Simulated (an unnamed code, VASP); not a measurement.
**Two plane-wave programs on Pt**

```
Pt
1.0
     2.70829    0.00000    0.00000
    -1.35415    2.34545    0.00000
     0.00000    0.00000    9.35302
Pt
4
Direct
  0.60055 0.27791 0.37500
  0.60055 0.27791 0.87500
  0.39945 0.72209 0.12500
  0.39945 0.72209 0.62500
```

Change from the starting cell: mode 1 frozen in at -0.104 Å and mode 2 at -0.130 Å (largest displacements).

Alike in both runs: task single point; functional LDA; k mesh 18 × 18 × 6; occupations gaussian, width 0.15 eV; no spin polarisation.

```csv
,VASP,unnamed code
version,VASP 6.6.1,unnamed code
potentials or method,"VASP PAW LDA potentials, release 64 (Pt), cutoff 520 eV","scalar-relativistic, plane waves, PAW"
valence electrons in the cell,40,72
```

```tsv
	VASP	unnamed code	unnamed code less VASP
gap on the k mesh at the Fermi level (eV)	none	none	-
pressure (GPa)	1.8	1.0	-0.79
traceless stress, the component that is largest in VASP (GPa)	-1.68	-1.73	-0.043
rms of the force components (eV/Å)	0.168	0.169	+0.0013
```

LDA's correlation is that of Perdew and Zunger in VASP and of Perdew and Wang (1992) in the unnamed code. Atom by atom the forces differ by 0.006 eV/Å (rms over components). A gap of «none» marks a metal or a gap that the smearing closes. VASP's potentials hold 40 valence electrons a cell and the unnamed code's 72, so a difference there can come from the potentials and not from the codes.

Spin-orbit coupling is off throughout.

Cost of the runs:

|  | VASP | unnamed code |
| --- | --- | --- |
| wall time | not given | 18 s |
| run on | 1 core | 4 threads |
| processor | AMD EPYC 9R14 (Zen 4) | Arm Neoverse V1 |
| launch command | `mpirun -np 1 vasp_std > vasp.out` | `dft run input.yaml --threads 4 --pin off --max-ram 8192MiB --backend cpu --events-out ev --progress --plain --runs-dir out` |

Each run was timed once on a shared host, so it is rough. A time includes anything else that the run computed. The unnamed code was a development build. These times show the scale of the cost.
